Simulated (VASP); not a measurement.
Write the native input for VASP 6.6.1 that does the following.

* Task: single point
* Functional: PBE
* Dispersion: D3(BJ)
* Potentials or basis: VASP PAW PBE potentials, release 64 (As)
* Cutoff: 520 eV
* k mesh: 9 × 9 × 1
* Occupations: gaussian, width 0.05 eV
* Spin: no spin polarisation
* Dipole correction: yes
* Further INCAR settings: ALGO = Normal; EDIFF = 1e-06; NBANDS = 18

The structure of As lies in POSCAR:

```
As
1.0
    3.5713375816      0.0000000000      0.0000000000
   -1.7856687908      3.0928690711      0.0000000000
    0.0000000000      0.0000000000     20.2952790253
As
4
Direct
    0.3333333333      0.6666666667      0.2904104675
    0.6666666667      0.3333333333      0.2217264416
    0.5000000000      1.3333333333      0.5124276950
    0.8333333333      1.0000000000      0.4437457529
```

One way to write it, as run:

INCAR

```
  PREC = Accurate
  ENCUT = 520
  EDIFF = 1E-6
  ISMEAR = 0
  SIGMA = 0.05
  LREAL = F
  LASPH = T
  NELM = 100
  ALGO = Normal
  ISIF = 2
  LWAVE = F
  LCHARG = T
  LDIPOL = T
  IDIPOL = 3
  DIPOL = 0.5 0.5 0.367
  GGA = PE
  IVDW = 12
  LELF = T
  LVHAR = T
  LVACPOTAV = T
  NBANDS = 18
```

KPOINTS

```
Automatic mesh
0
Gamma
  9 9 1
```

Potentials or basis: VASP PAW PBE potentials, release 64 (As).

Run with:

```bash
$ cat potpaw_PBE.64/As/POTCAR > POTCAR
$ mpirun -np 1 vasp_std > vasp.out
```

Results of the run:

```yaml
Largest_force: 0.101 eV/Å
Band_gap_on_the_k_mesh: 0.77 eV, indirect (least direct gap 1.53 eV)
Dispersion_energy_per_atom: -0.279 eV
```

Wall time 2 min on 1 thread of Intel(R) Xeon(R) 6975P-C (Granite Rapids) (shared host), peak memory 0.4 GiB.
